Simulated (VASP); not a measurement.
# Ta5Si (P6/mmm) in VASP: a series of runs, part 3 of 3

VASP 6.6.1. The steps go on from the part before.

**4. Single point, PBE**

This run uses another cell than the first one, of 20.26 Å³/atom.

Input file INCAR:

```
PREC = Accurate
ENCUT = 500
EDIFF = 1E-6
ISMEAR = 0
SIGMA = 0.2
LREAL = False
LASPH = True
NELM = 120
ALGO = Normal
ISIF = 2
LWAVE = False
LCHARG = False
GGA = PE
NBANDS = 38
GGA_COMPAT = False
```

Input file KPOINTS:

```
Automatic mesh
0
Gamma
  4 4 4
```

Input file POSCAR:

```
Ta5Si
1.0
    5.2155134486      0.0000000028      0.0000000000
   -2.6077567268      4.5167671389      0.0000000000
    0.0000000000      0.0000000000      5.1600785764
Ta Si
5 1
Direct
    0.5000000000      0.0000000000      0.5000000000
    0.5000000000      0.5000000000      0.5000000000
    0.0000000000      0.5000000000      0.5000000000
    0.3333333333      0.6666666667      0.0000000000
    0.6666666667      0.3333333333      0.0000000000
    0.0000000000      0.0000000000      0.0000000000
```

Potentials or basis: VASP PAW PBE potentials, release 64 (Ta_pv, Si).

On the command line:

```bash
$ cat potpaw_PBE.64/Ta_pv/POTCAR potpaw_PBE.64/Si/POTCAR > POTCAR
$ mpirun -np 1 vasp_std > vasp.out
```

OUTCAR:

```text
PREC = Accurate
   ENCUT = 500
   EDIFF = 1E-6
   ISMEAR = 0
   LREAL = False
   LASPH = True
   NELM = 120
   ISIF = 2
   GGA = PE

 ion  position               nearest neighbor table
   1  0.500  0.000  0.500-   3 2.61   3 2.61   2 2.61   2 2.61   4 2.99   5 2.99   4 2.99   5 2.99

   2  0.500  0.500  0.500-   3 2.61   3 2.61   1 2.61   1 2.61   4 2.99   5 2.99   4 2.99   5 2.99

   3  0.000  0.500  0.500-   1 2.61   1 2.61   2 2.61   2 2.61   4 2.99   5 2.99   4 2.99   5 2.99

   4  0.333  0.667  0.000-   3 2.99   3 2.99   1 2.99   1 2.99   2 2.99   2 2.99   5 3.01   5 3.01
                             6 3.01   6 3.01   6 3.01   5 3.01
   5  0.667  0.333  0.000-   3 2.99   3 2.99   1 2.99   1 2.99   2 2.99   2 2.99   4 3.01   4 3.01
                             6 3.01   6 3.01   6 3.01   4 3.01
   6  0.000  0.000  0.000-   4 3.01   5 3.01   5 3.01   4 3.01   5 3.01   4 3.01

  LATTYP: Found a hexagonal cell.
 ALAT       =     5.2155134486
 C/A-ratio  =     0.9893711573

  Lattice vectors:

 A1 = (   5.2155134486,   0.0000000028,   0.0000000000)
 A2 = (  -2.6077567268,   4.5167671389,   0.0000000000)
 A3 = (   0.0000000000,   0.0000000000,   5.1600785764)

Analysis of symmetry for initial positions (statically):
=====================================================================
 Subroutine PRICEL returns:
 Original cell was already a primitive cell.

 Routine SETGRP: Setting up the symmetry group for a
 hexagonal supercell.

 Subroutine GETGRP returns: Found 24 space group operations
 (whereof 24 operations were pure point group operations)
 out of a pool of 24 trial point group operations.

The static configuration has the point symmetry D_6h.

Analysis of symmetry for dynamics (positions and initial velocities):
=====================================================================
 Subroutine PRICEL returns:
 Original cell was already a primitive cell.

 Routine SETGRP: Setting up the symmetry group for a
 hexagonal supercell.

 Subroutine GETGRP returns: Found 24 space group operations
 (whereof 24 operations were pure point group operations)
 out of a pool of 24 trial point group operations.

The dynamic configuration has the point symmetry D_6h.

 Subroutine INISYM returns: Found 24 space group operations
 (whereof 24 operations are pure point group operations),
 and found     1 'primitive' translations

----------------------------------------------------------------------------------------

                                     Primitive cell

  volume of cell :     121.5573

  direct lattice vectors                    reciprocal lattice vectors
     5.215513449  0.000000003  0.000000000     0.191735677  0.110698645  0.000000000
    -2.607756727  4.516767139  0.000000000    -0.000000000  0.221397289  0.000000000
     0.000000000  0.000000000  5.160078576     0.000000000  0.000000000  0.193795498

  length of vectors
     5.215513449  5.215513449  5.160078576     0.221397289  0.221397289  0.193795498

  position of ions in fractional coordinates (direct lattice)
     0.500000000  0.000000000  0.500000000
     0.500000000  0.500000000  0.500000000
     0.000000000  0.500000000  0.500000000
     0.333333333  0.666666667  0.000000000
     0.666666667  0.333333333  0.000000000
[... 34 lines left out ...]

 Found     12 irreducible k-points:

 Following reciprocal coordinates:
            Coordinates               Weight
  0.000000  0.000000  0.000000      1.000000
  0.250000  0.000000  0.000000      6.000000
  0.500000  0.000000  0.000000      3.000000
  0.250000  0.250000  0.000000      6.000000
  0.000000  0.000000  0.250000      2.000000
  0.250000  0.000000  0.250000     12.000000
  0.500000  0.000000  0.250000      6.000000
  0.250000  0.250000  0.250000     12.000000
  0.000000  0.000000  0.500000      1.000000
  0.250000  0.000000  0.500000      6.000000
  0.500000  0.000000  0.500000      3.000000
  0.250000  0.250000  0.500000      6.000000
   k-points           NKPTS =     12   k-points in BZ     NKDIM =     12   number of bands    NBANDS=     38
   number of dos      NEDOS =    301   number of ions     NIONS =      6
   total plane-waves  NPLWV =  64000
   dimension x,y,z NGX =    40 NGY =   40 NGZ =   40
   dimension x,y,z NGXF=    80 NGYF=   80 NGZF=   80
   ions per type =               5   1
   NGX,Y,Z   is equivalent  to a cutoff of  12.75, 12.75, 12.89 a.u.
   NGXF,Y,Z  is equivalent  to a cutoff of  25.50, 25.50, 25.77 a.u.
 SYSTEM =  unknown system
   PREC   = accura    normal or accurate (medium, high low for compatibility)
   ISTART =      0    job   : 0-new  1-cont  2-samecut
   ICHARG =      2    charge: 1-file 2-atom 10-const
   ISPIN  =      1    spin polarized calculation?
   LNONCOLLINEAR =      F non collinear calculations
   LSORBIT =      F    spin-orbit coupling
   LASPH  =      T    aspherical Exc in radial PAW
   ENCUT  =  500.0 eV  36.75 Ry    6.06 a.u.   9.51  9.51  9.41*2*pi/ulx,y,z
   NELM   =    120;   NELMIN=  2; NELMDL= -5     # of ELM steps
   EDIFF  = 0.1E-05   stopping-criterion for ELM
   LREAL  =      F    real-space projection
[... 7 lines left out ...]
   TEBEG  =    0.0;   TEEND  =   0.0 temperature during run
   PSTRESS=    0.0 pullay stress
   NELECT =      59.0000    total number of electrons
   NUPDOWN=      -1.0000    fix difference up-down
   EMIN   =  10.00;   EMAX   =-10.00  energy-range for DOS
   EFERMI =   0.00;   METHOD = LEGACY
   ISMEAR =     0;   SIGMA  =   0.20  broadening in eV -4-tet -1-fermi 0-gaus
   EFERMI_NEDOS =   21; number of points for ismear=-14 and -15
   IALGO  =     38    algorithm
   IMIX   =      4    mixing-type and parameters
     AMIX     =   0.40;   BMIX     =  1.00
     AMIX_MAG =   1.60;   BMIX_MAG =  1.00
  volume/ion in A,a.u.               =      20.26       136.72
  Fermi-wavevector in a.u.,A,eV,Ry     =   1.286565  2.431256 22.521044  1.655250
  Thomas-Fermi vector in A             =   2.418632
   LORBIT       =      0    0 simple, 1 ext, 2 COOP (PROOUT), +10 PAW based schemes
   GGA     = PE    functional components
   LHFCALC =     F    Hartree Fock is set to
   AEXX    =    0.0000 exact exchange contribution
   IVDW    =     0    specifies the selected vdW correction
   LEPSILON=     F    determine dielectric tensor
   LRPA    =     F    only Hartree local field effects (RPA)
 non-spin polarized calculation
 Gauss-broadening in eV      SIGMA  =   0.20
  energy-cutoff  :      500.00
  volume of cell :      121.56
 maximum number of plane-waves:      3109
 NGX is ok and might be reduce to    40

 number of electron      59.0000003 magnetization

 Free energy of the ion-electron system (eV)
  ---------------------------------------------------
  ext. energy  EPLUGINS =         0.00000000
  ---------------------------------------------------
  free energy    TOTEN  =       -59.69733663 eV

  energy without entropy =      -59.59170790  energy(sigma->0) =      -59.64452227

 E-fermi :   4.9232     XC(G=0): -11.5270

 val. band max:        4.8496029775   @ k =   0.5000   0.0000   0.5000
 cond. band min:       4.9484519385   @ k =   0.2500   0.0000   0.5000
 fundamental gap:      0.0988489610
 Fermi energy:         4.9232389237

 k-point     1 :       0.0000    0.0000    0.0000
  band No.  band energies     occupation
      1     -30.2738      2.00000
      2     -29.5643      2.00000
      3     -29.5643      2.00000
      4     -29.5411      2.00000
      5     -29.3113      2.00000
      6     -29.3113      2.00000
[... 481 lines left out ...]
     37       8.0117      0.00000
     38       8.5245      0.00000

------------------------ aborting loop because EDIFF is reached ----------------------------------------

  FORCE on cell =-STRESS in cart. coord.  units (eV):
  Direction    XX          YY          ZZ          XY          YZ          ZX
  --------------------------------------------------------------------------------------
  -------------------------------------------------------------------------------------
  Total        0.1787012      0.1787012     -0.0938891     -0.0000000      0.0000000      0.0000000
  in kB        2.3553588      2.3553588     -1.2374991     -0.0000000      0.0000000      0.0000000
  external PRESSURE =       1.1577395 kB  Pullay stress =       0.0000000 kB

 VOLUME and BASIS-vectors are now :
 -----------------------------------------------------------------------------
  energy-cutoff  :      500.00
  volume of cell :      121.56
      direct lattice vectors                 reciprocal lattice vectors
     5.215513449  0.000000003  0.000000000     0.191735677  0.110698645  0.000000000
    -2.607756727  4.516767139  0.000000000    -0.000000000  0.221397289  0.000000000
     0.000000000  0.000000000  5.160078576     0.000000000  0.000000000  0.193795498

 POSITION                                       TOTAL-FORCE (eV/Angst)
 -----------------------------------------------------------------------------------
      2.60776      0.00000      2.58004        -0.000000      0.000000      0.000000
      1.30388      2.25838      2.58004        -0.000000      0.000000      0.000000
     -1.30388      2.25838      2.58004        -0.000000      0.000000      0.000000
     -0.00000      3.01118      0.00000         0.000000     -0.000000      0.000000
      2.60776      1.50559      0.00000        -0.000000      0.000000      0.000000
      0.00000      0.00000      0.00000        -0.000000      0.000000      0.000000
 -----------------------------------------------------------------------------------
    total drift:                               -0.000000     -0.000000     -0.000000

  FREE ENERGIE OF THE ION-ELECTRON SYSTEM (eV)
  ---------------------------------------------------
  free  energy   TOTEN  =       -59.6973366337 eV

  energy  without entropy=      -59.5917079036  energy(sigma->0) =      -59.64452227
```

It took 52 s on 1 thread of Intel Xeon (Emerald Rapids), shared host; peak memory 0.25 GiB.

Results:

```
Free energy            : -59.6973 eV
Pressure               : 0.1 GPa
Band gap on the k mesh : zero (an odd number of electrons rules out a gap without spin polarisation)
```

Levels at points of the mesh, in eV from the Fermi level:
| k point | band 27 | band 28 | band 29 | band 30 | band 31 | band 32 |
| --- | --- | --- | --- | --- | --- | --- |
| (0.00, 0.00, 0.00) | -1.25 | -1.09 | -1.09 | -0.28 | -0.28 | -0.14 |
| (0.50, 0.00, 0.00) | -0.49 | -0.34 | 0.21 | 0.30 | 0.45 | 0.57 |
| (0.00, 0.00, 0.50) | -0.98 | 0.20 | 0.20 | 0.36 | 0.89 | 0.89 |
| (0.50, 0.00, 0.50) | -0.83 | -0.07 | 0.11 | 0.27 | 0.35 | 0.36 |

Caveat: spin-orbit coupling is left out, which moves the levels of the heavy elements.

**5. Summary**

| cell | k mesh | gap on the mesh (eV) | pressure (GPa) | largest force (eV/Å) |
| --- | --- | --- | --- | --- |
| a = 4.758, b = 4.758, c = 5.431 Å, angles 90.0, 90.0, 120.0°, 6 atoms, atomic positions A | 4 × 4 × 3 | none | 0.2 | 0.01 |
| a = 4.754, b = 4.754, c = 5.435 Å, angles 90.0, 90.0, 120.0°, 6 atoms, atomic positions B | 4 × 4 × 3 | none | 0.4 | 0.02 |
| a = 5.216, b = 5.216, c = 5.160 Å, angles 90.0, 90.0, 120.0°, 6 atoms, atomic positions C | 4 × 4 × 4 | none | 0.1 | - |

Alike in all rows: task single point; level PBE; potentials or basis VASP PAW PBE potentials, release 64 (Ta_pv, Si); no spin polarisation; cutoff (eV) 500; smearing gaussian 0.2 eV.

Caveats: some runs use coarse meshes; spin-orbit coupling is left out, which moves the levels of the heavy elements.

Total energies depend on the potentials used, so only differences within one code and one set of settings carry meaning.

The gap in the log of VASP goes by the Fermi energy; the results here count the filled bands.